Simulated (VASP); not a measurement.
The system is Pt.

```
Pt
1.0
     0.00000    1.99300    1.99300
     1.99300    0.00000    1.99300
     1.99300    1.99300    0.00000
Pt
1
Direct
  0.00000 0.00000 0.00000
```

| Quantity | Value |
| --- | --- |
| Program | VASP 6.6.1 |
| Task | relaxation of cell and atoms |
| Functional | PBE |
| Potentials or basis | VASP PAW PBE potentials, release 64 (Pt) |
| Cutoff | 500 eV |
| k mesh | 18 × 18 × 18 |
| Occupations | gaussian, width 0.1 eV |
| Spin | no spin polarisation |

At the start: pressure -3.3 GPa; volume 15.83 Å³/atom.

Problem. How do energy, volume and symmetry change on relaxing?

Solution. Over 3 steps the energy falls by 2.3 meV/atom and the volume is 15.62 Å³/atom (-1.4 %); space group Fm-3m (No. 225, to 0.1 Å) before and after.

Step by step:
| step | energy change (eV) | largest force (eV/Å) | pressure (GPa) | volume (Å³) |
| --- | --- | --- | --- | --- |
| 1 | 0.0000 | 0.0000 | -3.33 | 15.83 |
| 2 | 0.0123 | 0.0000 | 9.33 | 15.09 |
| 3 | -0.0023 | 0.0000 | -0.03 | 15.62 |

Final structure:
```
CELL_PARAMETERS angstrom
0.00000 1.98383 1.98383
1.98383 0.00000 1.98383
1.98383 1.98383 0.00000
ATOMIC_POSITIONS crystal
Pt 0.00000 0.00000 0.00000
```

The PBE cell relaxation behind this needed 36 s on one MPI rank of Intel Xeon 8481C. Launch command: `mpirun -np 1 vasp_std > vasp.out`. The host was shared with other jobs, which can slow a run.
